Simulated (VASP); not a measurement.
ZnO: single point with r2SCAN

ZnO:

```
CELL_PARAMETERS angstrom
4.91987 2.84049 0.00000
-4.91987 2.84049 0.00000
0.00000 0.00000 5.29405
ATOMIC_POSITIONS crystal
Zn 0.00000 0.33333 0.50061
Zn 0.33333 0.00000 0.50061
Zn 0.66667 0.66667 0.50061
Zn 0.00000 0.66667 0.00061
Zn 0.33333 0.33333 0.00061
Zn 0.66667 0.00000 0.00061
O 0.00000 0.33333 0.87970
O 0.33333 0.00000 0.87970
O 0.66667 0.66667 0.87970
O 0.00000 0.66667 0.37970
O 0.33333 0.33333 0.37970
O 0.66667 0.00000 0.37970
```

| Quantity | Value |
| --- | --- |
| Program | VASP 6.6.1 |
| Task | single point |
| Functional | r2SCAN |
| Potentials or basis | VASP PAW PBE potentials, release 64 (Zn, O) |
| Cutoff | 660 eV |
| k mesh | 2 × 2 × 2 |
| Occupations | fermi-dirac, width 0.01 eV |
| Spin | no spin polarisation |
| Dipole correction | no |
| Further INCAR settings | ALGO = Normal; EDIFF = 1e-06; NBANDS = 66 |

```json
{"Pressure": "-5.3 GPa", "Largest force": "0.009 eV/Å", "Band gap on the k mesh": "1.16 eV"}
```

Forces in eV/Å, atoms in the order of the input:
```
Zn   0.000  0.000  0.009
Zn   0.000  0.000  0.009
Zn   0.000  0.000  0.009
Zn   0.000  0.000  0.009
Zn   0.000  0.000  0.009
Zn   0.000  0.000  0.009
O    0.000  0.000 -0.009
O    0.000  0.000 -0.009
O    0.000  0.000 -0.009
O    0.000  0.000 -0.009
O    0.000  0.000 -0.009
O    0.000  0.000 -0.009
```

Stress tensor (GPa, compression positive):
```
-5.19  0.00  0.00
 0.00 -5.19  0.00
 0.00  0.00 -5.64
```

Levels at points of the mesh, in eV from the valence-band top:
```csv
k point,band 50,band 51,band 52,band 53,band 54,band 55,band 56,band 57,band 58,band 59
"(0.00, 0.00, 0.00)",-0.77,-0.77,-0.08,0.00,0.00,1.16,5.71,8.08,8.08,8.19
"(0.50, 0.00, 0.00)",-0.81,-0.64,-0.64,-0.60,-0.60,4.20,4.20,6.23,7.29,7.87
"(0.00, 0.00, 0.50)",-1.21,-0.38,-0.38,-0.38,-0.38,3.82,3.82,8.42,8.42,8.42
"(0.50, 0.00, 0.50)",-1.34,-1.17,-1.17,-1.17,-1.17,5.57,5.57,5.57,5.57,6.16
```

Run time: 3.7 min on 1 thread of Intel(R) Xeon(R) Processor (Emerald Rapids), with other jobs on the host, peak memory 0.38 GiB.

Caveat: the k points lie up to 0.64 Å⁻¹ apart; the PAW data sets were made with another functional, which shifts forces and pressure a little.
